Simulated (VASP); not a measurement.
AgI: relaxation of cell and atoms with r2SCAN

The system is AgI.

```
CELL_PARAMETERS angstrom
0.00000 3.28866 3.28866
3.28866 0.00000 3.28866
3.28866 3.28866 0.00000
ATOMIC_POSITIONS crystal
Ag 0.00000 0.00000 0.00000
I 0.75000 0.75000 0.75000
```

* Program: VASP 6.6.1
* Task: relaxation of cell and atoms
* Functional: r2SCAN
* Potentials or basis: VASP PAW PBE potentials, release 64 (Ag, I)
* Cutoff: 550 eV
* k mesh: 8 × 8 × 8
* Occupations: gaussian, width 0.01 eV
* Spin: no spin polarisation
* Target pressure: 10 GPa
* Dipole correction: no
* Further INCAR settings: ALGO = Normal; EDIFF = 1e-07; IBRION = 2; EDIFFG = -0.002; NSW = 100; ISIF = 3

```json
{
 "Relaxed volume": "29.00 Å³/atom",
 "Relaxed cell": "a = 4.345 Å, b = 4.345 Å, c = 4.345 Å, α = 60.00°, β = 60.00°, γ = 60.00°",
 "Space group after relaxing (to 0.1 Å)": "F-43m (No. 216)",
 "Energy change on relaxing (the run minimises the enthalpy)": "+162.5 meV/atom",
 "Ionic steps": "6",
 "Pressure after relaxing": "10.0 GPa",
 "Band gap on the k mesh": "1.81 eV"
}
```

Step by step:
| step | energy change (eV) | largest force (eV/Å) | pressure (GPa) | volume (Å³) |
| --- | --- | --- | --- | --- |
| 1 | 0.0000 | 0.0000 | -0.12 | 71.14 |
| 2 | 1.1020 | 0.0000 | 24.61 | 50.42 |
| 3 | 0.3111 | 0.0000 | 9.72 | 58.23 |
| 4 | 0.3259 | 0.0000 | 10.02 | 57.99 |
| 5 | 0.3238 | 0.0000 | 9.98 | 58.02 |
| 6 | 0.3251 | 0.0000 | 10.01 | 58.00 |

Final structure:
```
Ag I
1.0
     0.00000    3.07229    3.07229
     3.07229    0.00000    3.07229
     3.07229    3.07229    0.00000
Ag I
1 1
Direct
  0.00000 0.00000 0.00000
  0.75000 0.75000 0.75000
```

Levels at points of the mesh, in eV from the valence-band top:
```csv
k point,band 6,band 7,band 8,band 9,band 10,band 11,band 12,band 13
"(0.00, 0.00, 0.00)",-4.00,0.00,0.00,0.00,1.81,5.86,5.86,5.86
"(0.50, 0.00, 0.00)",-3.95,-3.77,-1.02,-1.02,3.07,6.38,6.38,7.73
"(0.50, 0.50, 0.00)",-3.82,-3.35,-2.48,-2.48,3.40,4.00,9.75,10.92
```

It took 10 min on 1 thread of AMD EPYC 7R13 Processor (Zen 3), on a shared host, peak memory 0.22 GiB.

Caveat: the cell is relaxed towards a set pressure, so the run minimises the enthalpy, not the energy; the volume moved by over 15 % at a fixed basis, so the end points are rough; the PAW data sets were made with another functional, which shifts forces and pressure a little; spin-orbit coupling is left out, which moves the levels of the heavy elements.
